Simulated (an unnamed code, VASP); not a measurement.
## Two plane-wave programs on AlGa3P4

INCAR

```
PREC = Accurate ; ENCUT = 600
EDIFF = 1E-6 ; ISMEAR = 0
SIGMA = 0.02 ; LREAL = False
LASPH = True ; NELM = 80
ALGO = Normal ; ISIF = 3
LWAVE = False ; LCHARG = False
GGA = PE ; IBRION = 2
NSW = 100 ; EDIFFG = -0.01
KPAR = 2
```

KPOINTS

```
regular mesh
0
Gamma
  8 8 8
```

File POSCAR:

```
AlGa3P4
1.0
   -2.7492351190      2.7492351190      5.4974457945
    2.7492351190     -2.7492351190      5.4974457945
    2.7492351190      2.7492351190     -5.4974457945
Al Ga P
1 3 4
Direct
    0.5000000000      0.5000000000      0.0000000000
    0.0000000000      0.0000000000      0.0000000000
    0.2500000000      0.7500000000      0.5000000000
    0.7500000000      0.2500000000      0.5000000000
    0.1255596698      0.1255596698      0.5006309151
    0.3750712453      0.8744403302      0.0000000000
    0.6249287547      0.6249287547      0.4993690849
    0.8744403302      0.3750712453      0.0000000000
```

Input for the unnamed code:

```yaml
crystal:
  lattice:
    - [-2.7492351198, 2.7492351198, 5.4974457914]
    - [2.7492351198, -2.7492351198, 5.4974457914]
    - [2.7492351198, 2.7492351198, -5.4974457914]
  atoms:
    - { symbol: Al, position: [0.5, 0.5, 0.0] }
    - { symbol: Ga, position: [0.0, 0.0, 0.0] }
    - { symbol: Ga, position: [0.25, 0.75, 0.5] }
    - { symbol: Ga, position: [0.75, 0.25, 0.5] }
    - { symbol: P, position: [0.1255596695, 0.1255596695, 0.5006309147] }
    - { symbol: P, position: [0.3750712452, 0.8744403305, 0.0] }
    - { symbol: P, position: [0.6249287548, 0.6249287548, 0.4993690853] }
    - { symbol: P, position: [0.8744403305, 0.3750712452, 0.0] }
basis:
  ecutwfc: 420
kpoints:
  mp_grid: { grid: [8, 8, 8] }
hamiltonian:
  xc: pbe
scf:
  occupations: { method: gaussian, width: 0.02 }
output:
  forces: true
  stress: true
  eigenvalues: true
  write_density: true
  write_potential: true
  elf: true
  volumetric_format: npy
relax:
  adjacent_minimum: "off"
  f_tol: 0.01
  max_steps: 80
  cell: { stress_tol: 0.05 }
```

Alike in both runs: task relaxation of cell and atoms; functional PBE; k mesh 8 × 8 × 8; occupations gaussian, width 0.02 eV; no spin polarisation.

```csv
,VASP,unnamed code
version,VASP 6.6.1,unnamed code
potentials or method,"VASP PAW PBE potentials, release 64 (Al, Ga_d, P)","scalar-relativistic, plane waves, PAW"
plane-wave cutoff (eV),600,420
valence electrons in the cell,62,62
```

```tsv
	VASP	unnamed code	unnamed code less VASP
gap on the k mesh at the Fermi level, each at its own relaxed structure (eV)	1.63	1.63	+0.001
relaxed volume (Å³/atom)	20.87	20.88	+0.009
relaxed length of the cell vector where the two differ most in proportion (Å)	6.744	6.745	+0.0012
```

Time and hardware:

- unnamed code: 178 s of wall time on 1 thread of an Arm Neoverse V2, started by `dft run input.yaml --threads 1 --pin off --max-ram 2560MiB --backend cpu --events-out ev --progress --plain --runs-dir out`.

Each run was timed once on a shared host, so it is rough. The unnamed code's time covers its whole relaxation, of 4 steps. The unnamed code was a development build. These times show the scale of the cost.
